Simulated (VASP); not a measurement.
# CdTe (F-43m) in VASP: notebook, part 2 of 2

VASP 6.6.1. Earlier steps stand in the parts before.

### 4 Single point, LDA

This run uses another cell than the first one, of 21.88 Å³/atom.

The input, INCAR:

```
PREC = Accurate
ENCUT = 500
EDIFF = 1E-6
ISMEAR = 0
SIGMA = 0.01
LREAL = False
LASPH = True
NELM = 120
ALGO = Normal
ISIF = 2
LWAVE = False
LCHARG = True
GGA = CA
LELF = True
LVHAR = True
NBANDS = 16
GGA_COMPAT = False
```

The input, KPOINTS:

```
regular mesh
0
Gamma
  8 8 8
```

The input, POSCAR:

```
CdTe
1.0
    0.0000000000      2.7970592353      2.7970592353
    2.7970592353      0.0000000000      2.7970592353
    2.7970592353      2.7970592353      0.0000000000
Cd Te
1 1
Direct
    0.0000000000      0.0000000000      0.0000000000
    0.7500000000      0.7500000000      0.7500000000
```

Potentials or basis: VASP PAW LDA potentials, release 64 (Cd, Te).

Run with:

```bash
> cat potpaw_LDA.64/Cd/POTCAR potpaw_LDA.64/Te/POTCAR > POTCAR
> mpirun -np 1 vasp_std > vasp.out
```

OUTCAR:

```text
PREC = Accurate
   ENCUT = 500
   EDIFF = 1E-6
   ISMEAR = 0
   LREAL = False
   LASPH = True
   NELM = 120
   ISIF = 2
   GGA = CA

 ion  position               nearest neighbor table
   1  0.000  0.000  0.000-   2 2.42   2 2.42   2 2.42   2 2.42
   2  0.750  0.750  0.750-   1 2.42   1 2.42   1 2.42   1 2.42

  LATTYP: Found a face centered cubic cell.
 ALAT       =     5.5941184706

  Lattice vectors:

 A1 = (   0.0000000000,   2.7970592353,   2.7970592353)
[... 642 lines left out ...]

------------------------ aborting loop because EDIFF is reached ----------------------------------------

  FORCE on cell =-STRESS in cart. coord.  units (eV):
  Direction    XX          YY          ZZ          XY          YZ          ZX
  --------------------------------------------------------------------------------------
  -------------------------------------------------------------------------------------
  Total       14.0053107     14.0053107     14.0053107      0.0000000     -0.0000000     -0.0000000
  in kB      512.7059342    512.7059342    512.7059342      0.0000000     -0.0000000     -0.0000000
  external PRESSURE =     512.7059342 kB  Pullay stress =       0.0000000 kB

 VOLUME and BASIS-vectors are now :
 -----------------------------------------------------------------------------
  energy-cutoff  :      500.00
  volume of cell :       43.77
      direct lattice vectors                 reciprocal lattice vectors
     0.000000000  2.797059235  2.797059235    -0.178759175  0.178759175  0.178759175
     2.797059235  0.000000000  2.797059235     0.178759175 -0.178759175  0.178759175
     2.797059235  2.797059235  0.000000000     0.178759175  0.178759175 -0.178759175

 POSITION                                       TOTAL-FORCE (eV/Angst)
 -----------------------------------------------------------------------------------
      0.00000      0.00000      0.00000         0.000000      0.000000      0.000000
      4.19559      4.19559      4.19559        -0.000000     -0.000000     -0.000000
 -----------------------------------------------------------------------------------
    total drift:                               -0.000000     -0.000000     -0.000000

  FREE ENERGIE OF THE ION-ELECTRON SYSTEM (eV)
  ---------------------------------------------------
  free  energy   TOTEN  =        -3.6369873373 eV

  energy  without entropy=       -3.6369873373  energy(sigma->0) =       -3.63698734
```

OSZICAR:

```text
N       E                     dE             d eps       ncg     rms          rms(c)
DAV:   1     0.110686196557E+03    0.11069E+03   -0.87076E+03   944   0.100E+03
DAV:   2    -0.750200270759E+00   -0.11144E+03   -0.10675E+03  1104   0.257E+02
DAV:   3    -0.398520573874E+01   -0.32350E+01   -0.32302E+01  1168   0.460E+01
DAV:   4    -0.400985981260E+01   -0.24654E-01   -0.24653E-01  1192   0.377E+00
DAV:   5    -0.401022084004E+01   -0.36103E-03   -0.36103E-03  1208   0.373E-01    0.151E+01
DAV:   6    -0.368979830649E+01    0.32042E+00   -0.46461E-01  1160   0.117E+01    0.105E+01
DAV:   7    -0.364031034351E+01    0.49488E-01   -0.21552E-01  1168   0.355E+00    0.214E+00
DAV:   8    -0.363753679924E+01    0.27735E-02   -0.24803E-02  1016   0.216E+00    0.858E-01
DAV:   9    -0.363700528632E+01    0.53151E-03   -0.23028E-03  1144   0.407E-01    0.273E-01
DAV:  10    -0.363699420467E+01    0.11082E-04   -0.15509E-04  1216   0.937E-02    0.963E-02
DAV:  11    -0.363698747414E+01    0.67305E-05   -0.27695E-05  1096   0.573E-02    0.231E-02
DAV:  12    -0.363698733727E+01    0.13687E-06   -0.17310E-06  1096   0.147E-02
   1 F= -.36369873E+01 E0= -.36369873E+01  d E =-.204833E-36
```

stdout:

```text
POSCAR found type information on POSCAR CdTe
 POSCAR found :  2 types and       2 ions
 scaLAPACK will be used
 LDA part: xc-table for (Slater(with rela. corr.)+CA(PZ))
 , standard interpolation
 POSCAR, INCAR and KPOINTS ok, starting setup
 FFT: planning ... GRIDC
 FFT: planning ... GRID_SOFT
 FFT: planning ... GRID
 WAVECAR not read
 entering main loop
```

It took 13 s on 1 thread of Intel Xeon 8481C, shared host; peak memory 0.16 GiB.

What came out:

* Free energy: -3.6370 eV
* Pressure: 51.3 GPa
* Band gap on the k mesh: 1.14 eV (least direct gap 1.89 eV)

Levels at points of the mesh, in eV from the valence-band top:
```tsv
k point	band 5	band 6	band 7	band 8	band 9	band 10	band 11	band 12	band 13	band 14
(0.00, 0.00, 0.00)	-10.37	-10.37	0.00	0.00	0.00	1.89	3.79	3.79	3.79	7.46
(0.50, 0.00, 0.00)	-10.35	-9.51	-7.96	-1.75	-1.75	1.94	4.54	4.54	6.20	10.56
(0.50, 0.50, 0.00)	-10.29	-9.19	-7.11	-4.04	-4.04	1.14	1.77	11.15	11.15	11.15
```

Caveat: the cell stands under pressure; spin-orbit coupling is left out, which moves the levels of the heavy elements. A k mesh can miss the band edges.

### 5 Relaxation of cell and atoms, LDA, target pressure 9 GPa, at which the enthalpy is minimised

The input, INCAR:

```
SYSTEM = CdTe
PREC = Accurate
ENCUT = 500
EDIFF = 1E-7
ISMEAR = 0
SIGMA = 0.01
LREAL = .False.
LASPH = .True.
NELM = 120
ALGO = Normal
ISIF = 3
LWAVE = .False.
LCHARG = .False.
IBRION = 2
NSW = 80
EDIFFG = -0.001
PSTRESS = 90.0
GGA_COMPAT = .False.
NELMIN = 4
```

The input, KPOINTS:

```
Automatic mesh
0
Gamma
  8 8 8
  0 0 0
```

The input, POSCAR:

```
CdTe
1.0
    0.0000000000      3.2043397018      3.2043397018
    3.2043397018      0.0000000000      3.2043397018
    3.2043397018      3.2043397018      0.0000000000
Cd Te
1 1
Direct
    0.0000000000      0.0000000000      0.0000000000
    0.7500000000      0.7500000000      0.7500000000
```

Run with:

```bash
> cat potpaw_LDA.64/Cd/POTCAR potpaw_LDA.64/Te/POTCAR > POTCAR
> mpirun -np 1 vasp_std > vasp.out
```

Run time: 3.6 min. Hardware: 1 thread of Intel Xeon 8481C, shared host; peak memory 0.19 GiB.

It converged, with:

- Free energy: -5.8384 eV
- Relaxed volume: 28.77 Å³/atom
- Relaxed cell: a = 4.333 Å, b = 4.333 Å, c = 4.333 Å, α = 60.00°, β = 60.00°, γ = 60.00°
- Space group after relaxing (to 0.1 Å): F-43m (No. 216)
- Energy change on relaxing (the run minimises the enthalpy): +106.2 meV/atom
- Ionic steps: 8
- Pressure after relaxing: 9.0 GPa
- Band gap on the k mesh: 1.08 eV

Step by step:
```csv
step,energy change (eV),largest force (eV/Å),pressure (GPa),volume (Å³)
1,0.0000,0.0000,0.26,65.80
2,0.9502,0.0000,24.79,50.15
3,0.2005,0.0000,8.70,57.76
4,0.2098,0.0000,8.94,57.59
5,0.2187,0.0000,9.16,57.43
6,0.2065,0.0000,8.86,57.64
7,0.2118,0.0000,8.99,57.55
8,0.2124,0.0000,9.00,57.54
```

Final structure:
```
Cd Te
1.0
     0.00000    3.06417    3.06417
     3.06417    0.00000    3.06417
     3.06417    3.06417    0.00000
Cd Te
1 1
Direct
  0.00000 0.00000 0.00000
  0.75000 0.75000 0.75000
```

Levels at points of the mesh, in eV from the valence-band top:
```
           k point  band 7  band 8  band 9  band 10  band 11  band 12
(0.00, 0.00, 0.00)    0.00    0.00    0.00     1.08     4.33     4.33
(0.50, 0.00, 0.00)   -5.58   -1.08   -1.08     1.81     4.98     4.98
(0.50, 0.50, 0.00)   -5.27   -2.55   -2.55     2.03     2.42     9.65
```

Caveat: the cell is relaxed towards a set pressure, so the run minimises the enthalpy, not the energy; spin-orbit coupling is left out, which moves the levels of the heavy elements.

### 6 Summary

```csv
task,cell,gap on the mesh (eV),pressure (GPa)
relaxation of cell and atoms,"relaxed to -1 GPa from a = 4.532 Å, angles 60.0°, 2 atoms",0.57,-1.0
single point,"a = 4.326 Å, angles 60.0°, 2 atoms",1.10,9.5
single point,"a = 3.956 Å, angles 60.0°, 2 atoms",1.14,51.3
relaxation of cell and atoms,"relaxed to 9 GPa from a = 4.532 Å, angles 60.0°, 2 atoms",1.08,9.0
```

Alike in all rows: level LDA; potentials or basis VASP PAW LDA potentials, release 64 (Cd, Te); no spin polarisation; k mesh 8 × 8 × 8; cutoff (eV) 500; smearing gaussian 0.01 eV.

Caveats: spin-orbit coupling is left out, which moves the levels of the heavy elements; the cell is relaxed towards a set pressure, so the run minimises the enthalpy, not the energy (at least some runs); the cell stands under pressure (at least some runs); semilocal functionals underestimate gaps, and a narrow one can read as zero (at least some runs).

Absolute energies hang on the potentials; compare differences alone.
